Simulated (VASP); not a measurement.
# TaTeSe in VASP: further runs

TaTeSe is run at these levels: PBE+D3(BJ); tasks: single point.

Everything below comes from runs of VASP 6.6.1. Logs are shortened: lines on timing, memory, paths and dates and some standing lists are left out, and cuts for length are marked.

**1. The cell of the first run**

The cell holds a slab with vacuum, 3 atoms: a = 3.548 Å, b = 3.548 Å, c = 32.000 Å, α = 90.00°, β = 90.00°, γ = 120.00°.

**2. Single point, PBE+D3(BJ)**

File INCAR:

```
PREC = Accurate
ENCUT = 400
EDIFF = 1E-6
ISMEAR = 0
SIGMA = 0.1
LREAL = F
LASPH = T
NELM = 120
ALGO = Normal
ISIF = 2
LWAVE = F
LCHARG = F
LDIPOL = T
IDIPOL = 3
DIPOL = 0.5 0.5 0.500
GGA = PE
IVDW = 12
NBANDS = 18
GGA_COMPAT = F
NELMDL = -8
```

File KPOINTS:

```
regular mesh
0
Gamma
  15 15 1
```

File POSCAR:

```
TaTeSe
1.0
    3.5478336874      0.0000000000      0.0000000000
   -1.7739168437      3.0725141017      0.0000000000
    0.0000000000      0.0000000000     32.0000000000
Ta Se Te
1 1 1
Direct
    0.0000000000      0.0000000000      0.5032984689
    0.3333333333      0.6666666667      0.5531468329
    0.3333333333      0.6666666667      0.4435546981
```

Potentials or basis: VASP PAW PBE potentials, release 64 (Ta_pv, Se, Te).

The run is started by

```sh
$ cat potpaw_PBE.64/Ta_pv/POTCAR potpaw_PBE.64/Se/POTCAR potpaw_PBE.64/Te/POTCAR > POTCAR
$ mpirun -np 1 vasp_std > vasp.out
```

OUTCAR:

```text
PREC = Accurate
   ENCUT = 400
   EDIFF = 1E-6
   ISMEAR = 0
   LREAL = F
   LASPH = T
   NELM = 120
   ISIF = 2
   GGA = PE
   IVDW = 12
   NELMDL = -8
 IVDW          = 12

 ion  position               nearest neighbor table
   1  0.000  0.000  0.503-   2 2.60   2 2.60   2 2.60   3 2.80   3 2.80   3 2.80
   2  0.333  0.667  0.553-   1 2.60   1 2.60   1 2.60
   3  0.333  0.667  0.444-   1 2.80   1 2.80   1 2.80

  LATTYP: Found a hexagonal cell.
 ALAT       =     3.5478336874
 C/A-ratio  =     9.0195885206

  Lattice vectors:

 A1 = (   3.5478336874,   0.0000000000,   0.0000000000)
 A2 = (  -1.7739168437,   3.0725141017,   0.0000000000)
 A3 = (   0.0000000000,   0.0000000000,  32.0000000000)

Analysis of symmetry for initial positions (statically):
=====================================================================
 Subroutine PRICEL returns:
 Original cell was already a primitive cell.

 Routine SETGRP: Setting up the symmetry group for a
 hexagonal supercell.

 Subroutine GETGRP returns: Found  6 space group operations
 (whereof  6 operations were pure point group operations)
 out of a pool of 24 trial point group operations.

The static configuration has the point symmetry C_3v.

Analysis of symmetry for dynamics (positions and initial velocities):
=====================================================================
 Subroutine PRICEL returns:
 Original cell was already a primitive cell.

 Routine SETGRP: Setting up the symmetry group for a
 hexagonal supercell.

 Subroutine GETGRP returns: Found  6 space group operations
 (whereof  6 operations were pure point group operations)
 out of a pool of 24 trial point group operations.

The dynamic configuration has the point symmetry C_3v.

 Subroutine INISYM returns: Found  6 space group operations
 (whereof  6 operations are pure point group operations),
 and found     1 'primitive' translations

----------------------------------------------------------------------------------------

                                     Primitive cell

  volume of cell :     348.8246

  direct lattice vectors                    reciprocal lattice vectors
     3.547833687  0.000000000  0.000000000     0.281862141  0.162733183  0.000000000
    -1.773916844  3.072514102  0.000000000     0.000000000  0.325466366  0.000000000
     0.000000000  0.000000000 32.000000000     0.000000000  0.000000000  0.031250000

  length of vectors
     3.547833687  3.547833687 32.000000000     0.325466366  0.325466366  0.031250000

  position of ions in fractional coordinates (direct lattice)
     0.000000000  0.000000000  0.503298469
     0.333333333  0.666666667  0.553146833
     0.333333333  0.666666667  0.443554698

  ion indices of the primitive-cell ions
   primitive index   ion index
                 1           1
                 2           2
                 3           3

----------------------------------------------------------------------------------------

 KPOINTS: regular mesh

Automatic generation of k-mesh.
 Grid dimensions read from file:
 generate k-points for:   15   15    1

 Generating k-lattice:

  Cartesian coordinates                     Fractional coordinates (reciprocal lattice)
     0.018790809  0.010848879  0.000000000     0.066666667 -0.000000000  0.000000000
     0.000000000  0.021697758  0.000000000     0.000000000  0.066666667  0.000000000
     0.000000000  0.000000000  0.031250000     0.000000000  0.000000000  1.000000000

  Length of vectors
     0.021697758  0.021697758  0.031250000

  Shift w.r.t. Gamma in fractional coordinates (k-lattice)
     0.000000000  0.000000000  0.000000000

 Subroutine IBZKPT returns following result:
 ===========================================

 Found     27 irreducible k-points:

 Following reciprocal coordinates:
            Coordinates               Weight
  0.000000  0.000000  0.000000      1.000000
  0.066667  0.000000  0.000000      6.000000
  0.133333  0.000000  0.000000      6.000000
  0.200000 -0.000000  0.000000      6.000000
  0.266667  0.000000  0.000000      6.000000
  0.333333 -0.000000  0.000000      6.000000
[... 16 lines left out ...]
  0.333333  0.200000  0.000000     12.000000
  0.400000  0.200000  0.000000      6.000000
 [... further k-points ...]
   k-points           NKPTS =     27   k-points in BZ     NKDIM =     27   number of bands    NBANDS=     18
   number of dos      NEDOS =    301   number of ions     NIONS =      3
   total plane-waves  NPLWV = 120960
   dimension x,y,z NGX =    24 NGY =   24 NGZ =  210
   dimension x,y,z NGXF=    48 NGYF=   48 NGZF=  420
   ions per type =               1   1   1
   NGX,Y,Z   is equivalent  to a cutoff of  11.25, 11.25, 10.91 a.u.
   NGXF,Y,Z  is equivalent  to a cutoff of  22.49, 22.49, 21.82 a.u.
 SYSTEM =  unknown system
   PREC   = accura    normal or accurate (medium, high low for compatibility)
   ISTART =      0    job   : 0-new  1-cont  2-samecut
   ICHARG =      2    charge: 1-file 2-atom 10-const
   ISPIN  =      1    spin polarized calculation?
   LNONCOLLINEAR =      F non collinear calculations
   LSORBIT =      F    spin-orbit coupling
   LASPH  =      T    aspherical Exc in radial PAW
   ENCUT  =  400.0 eV  29.40 Ry    5.42 a.u.   5.79  5.79 52.18*2*pi/ulx,y,z
   NELM   =    120;   NELMIN=  2; NELMDL= -8     # of ELM steps
   EDIFF  = 0.1E-05   stopping-criterion for ELM
   LREAL  =      F    real-space projection
   EDIFFG = 0.1E-04   stopping-criterion for IOM
   NSW    =      0    number of steps for IOM
   IBRION =     -1    ionic relax: 0-MD 1-quasi-New 2-CG
   NFREE  =      0    steps in history (QN), initial steepest desc. (CG)
   ISIF   =      2    stress and relaxation
   ISYM   =      2    0-nonsym 1-usesym 2-fastsym
   POTIM  = 0.5000    time-step for ionic-motion
   TEBEG  =    0.0;   TEEND  =   0.0 temperature during run
   PSTRESS=    0.0 pullay stress
   NELECT =      23.0000    total number of electrons
   NUPDOWN=      -1.0000    fix difference up-down
   EMIN   =  10.00;   EMAX   =-10.00  energy-range for DOS
   EFERMI =   0.00;   METHOD = LEGACY
   ISMEAR =     0;   SIGMA  =   0.10  broadening in eV -4-tet -1-fermi 0-gaus
   EFERMI_NEDOS =   21; number of points for ismear=-14 and -15
   IALGO  =     38    algorithm
   IMIX   =      4    mixing-type and parameters
     AMIX     =   0.40;   BMIX     =  1.00
     AMIX_MAG =   1.60;   BMIX_MAG =  1.00
  volume/ion in A,a.u.               =     116.27       784.66
  Fermi-wavevector in a.u.,A,eV,Ry     =   0.661376  1.249819  5.951435  0.437418
  Thomas-Fermi vector in A             =   1.734116
   LORBIT       =      0    0 simple, 1 ext, 2 COOP (PROOUT), +10 PAW based schemes
   GGA     = PE    functional components
   LHFCALC =     F    Hartree Fock is set to
   AEXX    =    0.0000 exact exchange contribution
   IVDW    =    12    specifies the selected vdW correction
   LEPSILON=     F    determine dielectric tensor
   LRPA    =     F    only Hartree local field effects (RPA)
 non-spin polarized calculation
 Gauss-broadening in eV      SIGMA  =   0.10
  energy-cutoff  :      400.00
  volume of cell :      348.82
 maximum number of plane-waves:      6368
 NGX is ok and might be reduce to    24
   NGX = 11   NGY = 11   NGZ =105

 number of electron      23.0000004 magnetization

 dipolmoment           0.000000      0.000000      0.014617 electrons x Angstroem

 Free energy of the ion-electron system (eV)
  ---------------------------------------------------
  ext. energy  EPLUGINS =         0.00000000
  ---------------------------------------------------
  free energy    TOTEN  =       -20.11475636 eV

  energy without entropy =      -20.09639088  energy(sigma->0) =      -20.10557362

 E-fermi :  -2.8197     XC(G=0):  -2.5007

 val. band max:       -2.8398974380   @ k =   0.2000   0.0667   0.0000
 cond. band min:      -2.7977341415   @ k =   0.2667   0.2000   0.0000
 fundamental gap:      0.0421632965
 Fermi energy:        -2.8196829819

 k-point     1 :       0.0000    0.0000    0.0000
  band No.  band energies     occupation
      1     -37.4787      2.00000
      2     -37.4479      2.00000
      3     -37.4479      2.00000
      4     -16.5434      2.00000
      5     -14.7632      2.00000
      6      -8.2073      2.00000
[... 10 lines left out ...]
     17       1.0780      0.00000
     18       1.7997      0.00000

 k-point     2 :       0.0667    0.0000    0.0000
  band No.  band energies     occupation
      1     -37.4775      2.00000
      2     -37.4545      2.00000
      3     -37.4494      2.00000
      4     -16.4977      2.00000
      5     -14.7206      2.00000
      6      -8.1362      2.00000
[... 10 lines left out ...]
     17       1.3513      0.00000
     18       1.9260      0.00000

 k-point     3 :       0.1333    0.0000    0.0000
  band No.  band energies     occupation
      1     -37.4750      2.00000
      2     -37.4717      2.00000
      3     -37.4538      2.00000
      4     -16.3667      2.00000
      5     -14.5936      2.00000
      6      -7.9307      2.00000
[... 10 lines left out ...]
     17       1.7026      0.00000
     18       2.2261      0.00000

 k-point     4 :       0.2000   -0.0000    0.0000
  band No.  band energies     occupation
      1     -37.5004      2.00000
      2     -37.4681      2.00000
      3     -37.4602      2.00000
      4     -16.1693      2.00000
      5     -14.3855      2.00000
      6      -7.6214      2.00000
[... 10 lines left out ...]
     17       2.0526      0.00000
     18       2.5865      0.00000

 k-point     5 :       0.2667    0.0000    0.0000
  band No.  band energies     occupation
      1     -37.5314      2.00000
      2     -37.4675      2.00000
      3     -37.4618      2.00000
      4     -15.9357      2.00000
      5     -14.1060      2.00000
      6      -7.3224      2.00000
[... 10 lines left out ...]
     17       2.4158      0.00000
     18       2.9964      0.00000

 k-point     6 :       0.3333   -0.0000    0.0000
  band No.  band energies     occupation
      1     -37.5609      2.00000
      2     -37.4745      2.00000
      3     -37.4558      2.00000
      4     -15.7050      2.00000
      5     -13.7810      2.00000
      6      -7.5790      2.00000
[... 10 lines left out ...]
     17       2.4659      0.00000
     18       3.1316      0.00000

 k-point     7 :       0.4000   -0.0000    0.0000
  band No.  band energies     occupation
      1     -37.5838      2.00000
      2     -37.4799      2.00000
      3     -37.4511      2.00000
      4     -15.5193      2.00000
      5     -13.4677      2.00000
      6      -8.0673      2.00000
[... 10 lines left out ...]
     17       1.8228      0.00000
     18       3.3350      0.00000

 k-point     8 :       0.4667   -0.0000    0.0000
  band No.  band energies     occupation
      1     -37.5962      2.00000
      2     -37.4829      2.00000
      3     -37.4485      2.00000
      4     -15.4153      2.00000
      5     -13.2632      2.00000
      6      -8.3826      2.00000
[... 10 lines left out ...]
     17       1.7141      0.00000
     18       3.5803      0.00000
[... 229 lines left out ...]
     17       2.3568      0.00000
     18       3.7259      0.00000

 k-point    20 :       0.4000    0.1333    0.0000
  band No.  band energies     occupation
      1     -37.5887      2.00000
      2     -37.4981      2.00000
      3     -37.4473      2.00000
      4     -15.3700      2.00000
      5     -13.1798      2.00000
      6      -8.1695      2.00000
[... 10 lines left out ...]
     17       2.0323      0.00000
     18       4.1417      0.00000

 k-point    21 :       0.2000    0.2000    0.0000
  band No.  band energies     occupation
      1     -37.5547      2.00000
      2     -37.4896      2.00000
      3     -37.4543      2.00000
      4     -15.6515      2.00000
      5     -13.7009      2.00000
      6      -7.3031      2.00000
[... 10 lines left out ...]
     17       3.2288      0.00000
     18       3.4199      0.00000

 k-point    22 :       0.2667    0.2000    0.0000
  band No.  band energies     occupation
      1     -37.5689      2.00000
      2     -37.5023      2.00000
      3     -37.4499      2.00000
      4     -15.4778      2.00000
      5     -13.4022      2.00000
      6      -7.6160      2.00000
[... 10 lines left out ...]
     17       2.8137      0.00000
     18       3.7884      0.00000

 k-point    23 :       0.3333    0.2000    0.0000
  band No.  band energies     occupation
      1     -37.5778      2.00000
      2     -37.5116      2.00000
      3     -37.4469      2.00000
      4     -15.3577      2.00000
      5     -13.1633      2.00000
      6      -7.8555      2.00000
[... 10 lines left out ...]
     17       2.3571      0.00000
     18       4.0745      0.00000

 k-point    24 :       0.4000    0.2000    0.0000
  band No.  band energies     occupation
      1     -37.5808      2.00000
      2     -37.5150      2.00000
      3     -37.4458      2.00000
      4     -15.3147      2.00000
      5     -13.0696      2.00000
      6      -7.9507      2.00000
[... 10 lines left out ...]
     17       2.2169      0.00000
     18       4.0408      0.00000

 [... further k-points ...]

------------------------ aborting loop because EDIFF is reached ----------------------------------------

 vacuum level on the upper side and lower side of the slab       (xc-potential included)         0.112        -0.126

 Edisp (eV)   -1.01923

 E8    (eV) :    -0.5030

  FORCE on cell =-STRESS in cart. coord.  units (eV):
  Direction    XX          YY          ZZ          XY          YZ          ZX
  --------------------------------------------------------------------------------------
  -------------------------------------------------------------------------------------
  Total       0.03087     0.03087     0.06268     0.00000     0.00000     0.00000
  in kB       0.14178     0.14178     0.28788     0.00000     0.00000     0.00000
  external pressure =        0.19 kB  Pullay stress =        0.00 kB

 VOLUME and BASIS-vectors are now :
 -----------------------------------------------------------------------------
  energy-cutoff  :      400.00
  volume of cell :      348.82
      direct lattice vectors                 reciprocal lattice vectors
     3.547833687  0.000000000  0.000000000     0.281862141  0.162733183  0.000000000
    -1.773916844  3.072514102  0.000000000     0.000000000  0.325466366  0.000000000
     0.000000000  0.000000000 32.000000000     0.000000000  0.000000000  0.031250000

 POSITION                                       TOTAL-FORCE (eV/Angst)
 -----------------------------------------------------------------------------------
      0.00000      0.00000     16.10555         0.000000      0.000000     -0.005153
     -0.00000      2.04834     17.70070         0.000000     -0.000000      0.027320
     -0.00000      2.04834     14.19375        -0.000000     -0.000000     -0.022168
 -----------------------------------------------------------------------------------
    total drift:                                0.000000     -0.000000     -0.000205

  FREE ENERGIE OF THE ION-ELECTRON SYSTEM (eV)
  ---------------------------------------------------
  free  energy   TOTEN  =       -21.1339849210 eV

  energy  without entropy=      -21.1156194412  energy(sigma->0) =      -21.12480218

 vacuum level on the upper side and lower side of the slab         2.283         2.040
```

Run time: 2.6 min. Hardware: 1 thread of Intel Xeon 8481C, shared host; peak memory 0.41 GiB.

What came out:

```yaml
Free_energy: -21.1340 eV
Largest_force: 0.027 eV/Å
Band_gap_on_the_k_mesh: zero (an odd number of electrons rules out a gap without spin polarisation)
Dispersion_energy_per_atom: -0.340 eV
```

Forces on the atoms (eV/Å):
```
Ta   0.000  0.000 -0.005
Se   0.000  0.000  0.027
Te   0.000  0.000 -0.022
```

Caveat: spin-orbit coupling is left out, which moves the levels of the heavy elements; an odd number of electrons without spin polarisation forces a metal; a magnetic or distorted state may lie lower.

(Part 1 of 2 ends here.)

The gap in the log of VASP goes by the Fermi energy; the results here count the filled bands.